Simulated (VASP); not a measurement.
Here is a VASP 6.6.1 calculation.

POSCAR

```
TiTe2
1.0
    3.8331465034      0.0000000000      0.0000000000
   -1.9165732517      3.3196022483      0.0000000000
    0.0000000000      0.0000000000      6.6642198250
Ti Te
1 2
Direct
    0.0000000000      0.0000000000      0.0000000000
    0.3333333333      0.6666666667      0.2542374700
    0.6666666667      0.3333333333      0.7457625300
```

Contents of INCAR.step1:

```
PREC = Accurate
ENCUT = 520
ISMEAR = 0
SIGMA = 0.05
LREAL = F
LASPH = T
NELM = 100
NBANDS = 19
GGA = PE
ALGO = Normal
EDIFF = 1E-4
LWAVE = T
LCHARG = F
```

Contents of INCAR.step2:

```
PREC = Accurate
ENCUT = 520
EDIFF = 1E-7
ISMEAR = 0
SIGMA = 0.05
LREAL = F
LASPH = T
NELM = 100
ALGO = Normal
ISIF = 2
LWAVE = F
LCHARG = F
METAGGA = R2SCAN
LMIXTAU = T
IVDW = 12
VDW_S6 = 1.0
VDW_S8 = 0.78981345
VDW_A1 = 0.49484001
VDW_A2 = 5.73083694
NBANDS = 19
ISTART = 1
```

KPOINTS

```
Automatic mesh
0
Gamma
  8 8 4
```

Potentials or basis: VASP PAW PBE potentials, release 64 (Ti_sv, Te).

Launch:

```bash
$ cat potpaw_PBE.64/Ti_sv/POTCAR potpaw_PBE.64/Te/POTCAR > POTCAR
$ cp INCAR.step1 INCAR
$ mpirun -np 1 vasp_std > vasp.out
$ cp INCAR.step2 INCAR
$ mpirun -np 1 vasp_std > vasp.out
```

Problem. Predict the pressure.

Solution. -1.9 GPa.

Problem. Predict the largest force.

Solution. 0.158 eV/Å.

Problem. Estimate the band gap on the k mesh.

Solution. Zero (bands 12 and 13 overlap by 0.51 eV).

Problem. Estimate the dispersion energy per atom.

Solution. -0.217 eV.

Stress tensor (GPa, compression positive):
```
-1.90  0.00  0.00
 0.00 -1.90  0.00
 0.00  0.00 -2.00
```

Caveat: three body term missing; the PAW data sets were made with another functional, which shifts forces and pressure a little; spin-orbit coupling is left out, which moves the levels of the heavy elements.

Run time: the r2SCAN+D3(BJ) single point behind this (3 atoms in its input) needed 2.9 min of wall time on one MPI rank of Intel Xeon Platinum 8488C (Sapphire Rapids). The host was shared with other jobs, which can slow a run.
